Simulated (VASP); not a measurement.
# Hf2Br (P6/mmm) in VASP: relaxation of cell and atoms with PBE

Aim: the relaxation of cell and atoms of Hf2Br with PBE.

Program: VASP 6.6.1. These are calculated values, not measurements. Logs are shortened: lines on timing, memory, paths and dates and some standing lists are left out, and cuts for length are marked.

## 1. The cell of the first run

Symmetry: P6/mmm, No. 191, hexagonal system. The conventional cell has a = 4.201 Å, b = 4.201 Å, c = 4.527 Å, α = 90.00°, β = 90.00°, γ = 120.00°. Within 3.4 Å of Hf (site symmetry -6m2) lie 3 Hf at 2.43 Å and 6 Br at 3.32 Å. Br (site symmetry 6/mmm) has 12 Hf at 3.32 Å and 8 Br at 4.20 to 4.53 Å within 4.6 Å.

The cell was generated, and may not be a known phase.

## 2. Relaxation of cell and atoms, PBE

File INCAR:

```
PREC     = Accurate       # precision mode
ENCUT    = 500            # plane-wave cutoff, eV
EDIFF    = 1E-7           # SCF threshold, eV
ISMEAR   = 0              # smearing method
SIGMA    = 0.2            # smearing width, eV
LREAL    = False          # projectors in reciprocal space
LASPH    = True           # aspherical terms in the spheres
NELM     = 120            # most SCF steps
ALGO     = Normal         # electronic algorithm
ISIF     = 3              # what is computed and relaxed
LWAVE    = False          # write WAVECAR
LCHARG   = False          # write CHGCAR
GGA      = PE             # functional
IBRION   = 2              # ionic algorithm
NSW      = 36             # ionic steps
EDIFFG   = -0.08          # ionic threshold
GGA_COMPAT= False        
NELMIN   = 4
```

File KPOINTS:

```
regular mesh
0
Gamma
  5 5 4
```

File POSCAR:

```
Hf2Br
1.0
    4.2009658900      0.0000000000      0.0000000000
   -2.1004829400      3.6381431800      0.0000000000
    0.0000000000      0.0000000000      4.5274769600
Hf Br
2 1
Direct
    0.3333333300      0.6666666700      0.5000000000
    0.6666666700      0.3333333300      0.5000000000
    0.0000000000      0.0000000000      0.0000000000
```

Potentials or basis: VASP PAW PBE potentials, release 64 (Hf_pv, Br).

Command:

```sh
$ cat potpaw_PBE.64/Hf_pv/POTCAR potpaw_PBE.64/Br/POTCAR > POTCAR
$ mpirun -np 1 vasp_std > vasp.out
```

OUTCAR:

```text
PREC = Accurate
   ENCUT = 500
   EDIFF = 1E-7
   ISMEAR = 0
   LREAL = False
   LASPH = True
   NELM = 120
   ISIF = 3
   GGA = PE
   IBRION = 2
   NSW = 36
   EDIFFG = -0.08
   NELMIN = 4

 ion  position               nearest neighbor table
   1  0.333  0.667  0.500-   2 2.43   2 2.43   2 2.43   3 3.32   3 3.32   3 3.32   3 3.32   3 3.32
                             3 3.32
   2  0.667  0.333  0.500-   1 2.43   1 2.43   1 2.43   3 3.32   3 3.32   3 3.32   3 3.32   3 3.32
                             3 3.32
   3  0.000  0.000  0.000-   1 3.32   2 3.32   1 3.32   2 3.32   1 3.32   1 3.32   2 3.32   2 3.32
                             2 3.32   2 3.32   1 3.32   1 3.32

  LATTYP: Found a hexagonal cell.
 ALAT       =     4.2009658900
 C/A-ratio  =     1.0777228567

  Lattice vectors:

 A1 = (   4.2009658900,   0.0000000000,   0.0000000000)
 A2 = (  -2.1004829400,   3.6381431800,   0.0000000000)
 A3 = (   0.0000000000,   0.0000000000,   4.5274769600)

Analysis of symmetry for initial positions (statically):
=====================================================================
 Subroutine PRICEL returns:
 Original cell was already a primitive cell.

 Routine SETGRP: Setting up the symmetry group for a
 hexagonal supercell.

 Subroutine GETGRP returns: Found 24 space group operations
 (whereof 24 operations were pure point group operations)
 out of a pool of 24 trial point group operations.

The static configuration has the point symmetry D_6h.

Analysis of symmetry for dynamics (positions and initial velocities):
=====================================================================
 Subroutine PRICEL returns:
 Original cell was already a primitive cell.

 Routine SETGRP: Setting up the symmetry group for a
 hexagonal supercell.

 Subroutine GETGRP returns: Found 24 space group operations
 (whereof 24 operations were pure point group operations)
 out of a pool of 24 trial point group operations.

The dynamic configuration has the point symmetry D_6h.

 Subroutine INISYM returns: Found 24 space group operations
 (whereof 24 operations are pure point group operations),
 and found     1 'primitive' translations

----------------------------------------------------------------------------------------

                                     Primitive cell

  volume of cell :      69.1967

  direct lattice vectors                    reciprocal lattice vectors
     4.200965890  0.000000000  0.000000000     0.238040495  0.137432744  0.000000000
[... 74 lines left out ...]
   LSORBIT =      F    spin-orbit coupling
   LASPH  =      T    aspherical Exc in radial PAW
   ENCUT  =  500.0 eV  36.75 Ry    6.06 a.u.   7.66  7.66  8.25*2*pi/ulx,y,z
   NELM   =    120;   NELMIN=  4; NELMDL= -5     # of ELM steps
   EDIFF  = 0.1E-06   stopping-criterion for ELM
   LREAL  =      F    real-space projection
   EDIFFG = -.8E-01   stopping-criterion for IOM
   NSW    =     36    number of steps for IOM
   IBRION =      2    ionic relax: 0-MD 1-quasi-New 2-CG
   NFREE  =      1    steps in history (QN), initial steepest desc. (CG)
   ISIF   =      3    stress and relaxation
   ISYM   =      2    0-nonsym 1-usesym 2-fastsym
   POTIM  = 0.5000    time-step for ionic-motion
   TEBEG  =    0.0;   TEEND  =   0.0 temperature during run
   PSTRESS=    0.0 pullay stress
   NELECT =      27.0000    total number of electrons
   NUPDOWN=      -1.0000    fix difference up-down
   EMIN   =  10.00;   EMAX   =-10.00  energy-range for DOS
   EFERMI =   0.00;   METHOD = LEGACY
   ISMEAR =     0;   SIGMA  =   0.20  broadening in eV -4-tet -1-fermi 0-gaus
   EFERMI_NEDOS =   21; number of points for ismear=-14 and -15
   IALGO  =     38    algorithm
   IMIX   =      4    mixing-type and parameters
     AMIX     =   0.40;   BMIX     =  1.00
     AMIX_MAG =   1.60;   BMIX_MAG =  1.00
  volume/ion in A,a.u.               =      23.07       155.65
  Fermi-wavevector in a.u.,A,eV,Ry     =   1.196284  2.260649 19.471241  1.431096
  Thomas-Fermi vector in A             =   2.332228
   LORBIT       =      0    0 simple, 1 ext, 2 COOP (PROOUT), +10 PAW based schemes
   GGA     = PE    functional components
   LHFCALC =     F    Hartree Fock is set to
   AEXX    =    0.0000 exact exchange contribution
   IVDW    =     0    specifies the selected vdW correction
   LEPSILON=     F    determine dielectric tensor
   LRPA    =     F    only Hartree local field effects (RPA)
 conjugate gradient relaxation of ions
 non-spin polarized calculation
 Gauss-broadening in eV      SIGMA  =   0.20
  energy-cutoff  :      500.00
  volume of cell :       69.20
 maximum number of plane-waves:      1769
 NGX is ok and might be reduce to    32

--------------------------------------- Ionic step        1  -------------------------------------------

 number of electron      27.0000000 magnetization

 Free energy of the ion-electron system (eV)
  ---------------------------------------------------
  ext. energy  EPLUGINS =         0.00000000
  ---------------------------------------------------
  free energy    TOTEN  =       -15.31730503 eV

  energy without entropy =      -15.18582656  energy(sigma->0) =      -15.25156580

------------------------ aborting loop because EDIFF is reached ----------------------------------------

  FORCE on cell =-STRESS in cart. coord.  units (eV):
  Direction    XX          YY          ZZ          XY          YZ          ZX
  --------------------------------------------------------------------------------------
  -------------------------------------------------------------------------------------
  Total       12.3198423     12.3198423     -1.1586771      0.0000000     -0.0000000      0.0000000
  in kB      285.2532099    285.2532097    -26.8279694      0.0000004     -0.0000000      0.0000000
  external PRESSURE =     181.2261501 kB  Pullay stress =       0.0000000 kB
[... 697 lines left out ...]
      4     -26.8762      2.00000
      5     -26.7566      2.00000
      6     -26.5522      2.00000
[... 9 lines left out ...]
     16       5.5666      0.00000
     17       6.7321      0.00000

[... ionic steps 4 to 10 ...]

--------------------------------------- Ionic step       11  -------------------------------------------

 number of electron      27.0000008 magnetization

------------------------ aborting loop because EDIFF is reached ----------------------------------------
[... 69 lines left out ...]
--------------------------------------- Ionic step       13  -------------------------------------------

 number of electron      27.0000006 magnetization

 Free energy of the ion-electron system (eV)
  ---------------------------------------------------
  ext. energy  EPLUGINS =         0.00000000
  ---------------------------------------------------
  free energy    TOTEN  =       -19.27051683 eV

  energy without entropy =      -19.18150074  energy(sigma->0) =      -19.22600879

 E-fermi :   4.7170     XC(G=0): -10.5858

 val. band max:        4.7163929450   @ k =   0.4000   0.2000   0.2500
 cond. band min:       4.7408933652   @ k =   0.4000  -0.0000   0.5000
 fundamental gap:      0.0245004202
 Fermi energy:         4.7170206903
[... 328 lines left out ...]
  FREE ENERGIE OF THE ION-ELECTRON SYSTEM (eV)
  ---------------------------------------------------
  free  energy   TOTEN  =       -19.2705168346 eV

  energy  without entropy=      -19.1815007377  energy(sigma->0) =      -19.22600879

 reached required accuracy - stopping structural energy minimisation
```

CONTCAR:

```text
Hf2Br
   1.00000000000000
     5.1779263369732949    0.0000000013127609   -0.0000000000000000
    -2.5889631611869830    4.4842157441096324   -0.0000000000000000
    -0.0000000000000000   -0.0000000000000000    3.0894718237876968
  Hf              Br
     2     1
Direct
     0.3333333300000021    0.6666666699999979    0.5000000000000000
     0.6666666699999979    0.3333333300000021    0.5000000000000000
     0.0000000000000000    1.0000000000000000    0.0000000000000000

  0.00000000E+00  0.00000000E+00  0.00000000E+00
  0.00000000E+00  0.00000000E+00  0.00000000E+00
  0.00000000E+00  0.00000000E+00  0.00000000E+00
```

Run time: 4.2 min. Hardware: 1 thread of Intel Xeon 8481C, shared host; peak memory 0.2 GiB.

What came out:

| Property | Result |
| --- | --- |
| Free energy | -19.2705 eV |
| Relaxed volume | 23.91 Å³/atom |
| Relaxed cell | a = 5.178 Å, b = 5.178 Å, c = 3.089 Å, α = 90.00°, β = 90.00°, γ = 120.00° |
| Space group after relaxing (to 0.1 Å) | P6/mmm (No. 191) |
| Energy gained by relaxing | 1317.7 meV/atom |
| Ionic steps | 13 |
| Pressure after relaxing | 0.0 GPa |
| Band gap on the k mesh | zero (an odd number of electrons rules out a gap without spin polarisation) |

The path:
```csv
step,energy change (eV),largest force (eV/Å),pressure (GPa),volume (Å³)
1,0.0000,0.0000,18.12,69.20
2,-2.0488,0.0000,-4.22,97.48
3,-2.0532,0.0000,-3.43,95.47
4,-2.6650,0.0000,-4.87,89.54
5,-3.5656,0.0000,-5.31,81.04
6,-2.1780,0.0000,19.68,61.06
7,-3.8427,0.0000,-3.95,77.19
8,-3.9332,0.0000,-0.83,72.97
9,-3.9377,0.0000,-1.87,74.14
10,-3.9392,0.0000,-1.46,73.65
11,-3.9464,0.0000,1.39,70.13
12,-3.9518,0.0000,0.21,71.50
13,-3.9532,0.0000,-0.05,71.73
```

Final structure:
```xyz
3
Lattice="5.1779 0.0000 0.0000 -2.5890 4.4842 0.0000 0.0000 0.0000 3.0895" Properties=species:S:1:pos:R:3 pbc="T T T"
Hf    0.0000    2.9895    1.5447
Hf    2.5890    1.4947    1.5447
Br   -2.5890    4.4842    0.0000
```

Caveat: a cell axis changed by over 15 % at a fixed basis, so the end point is rough; spin-orbit coupling is left out, which moves the levels of the heavy elements.

The gap in the log of VASP goes by the Fermi energy; the results here count the filled bands.